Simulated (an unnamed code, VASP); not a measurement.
## SnSe2: VASP beside the unnamed code

```
CELL_PARAMETERS angstrom
3.81780 0.00000 0.00000
-1.90890 3.30631 0.00000
0.00000 0.00000 6.15033
ATOMIC_POSITIONS crystal
Sn 0.00000 0.00000 0.00000
Se 0.66667 0.33333 0.74202
Se 0.33333 0.66667 0.25798
```

Alike in both runs: task single point; functional PBEsol; k mesh 6 × 6 × 2; occupations gaussian, width 0.02 eV; no spin polarisation.

```csv
,VASP,unnamed code
version,VASP 6.6.1,unnamed code
potentials or method,"VASP PAW PBE potentials, release 64 (Sn_d, Se)","scalar-relativistic, plane waves, PAW"
plane-wave cutoff (eV),500,420
valence electrons in the cell,26,46
```

VASP gave:

- gap on the k mesh at the Fermi level (eV): 0.71
- least direct gap on the mesh (eV): 0.98
- pressure (GPa): 0.1
- traceless stress, the component that is largest in VASP (GPa): -0.24
- rms of the force components (eV/Å): 0.000

Question: Which values does the unnamed code return?

Answer: gap on the k mesh at the Fermi level (eV): 0.71; least direct gap on the mesh (eV): 0.99; pressure (GPa): 0.0; traceless stress, the component that is largest in VASP (GPa): -0.25; rms of the force components (eV/Å): 0.009.

VASP's potentials were made for PBE, not for PBEsol, and the unnamed code warns of the same on its side. Atom by atom the forces differ by 0.010 eV/Å (rms over components). VASP's potentials hold 26 valence electrons a cell and the unnamed code's 46, so a difference there can come from the potentials and not from the codes.

The k mesh is coarse, so the values compare programs but aren't converged.

Time and hardware:

|  | VASP | unnamed code |
| --- | --- | --- |
| wall time | not given | 1.4 s |
| run on | 1 core | 2 threads |
| processor | Intel Xeon Platinum 8259CL (Skylake/Cascade Lake) | Intel Xeon at 2.3 GHz |
| launch command | `mpirun -np 1 vasp_std > vasp.out` | `dft run input.yaml --threads 2 --pin off --max-ram 6144MiB --backend cpu --events-out ev --progress --plain --runs-dir out` |

Each time is that of a single run on a shared host, so it is rough. A run may also have computed things that aren't shown. The unnamed code was a development build. These times show the scale of the cost.
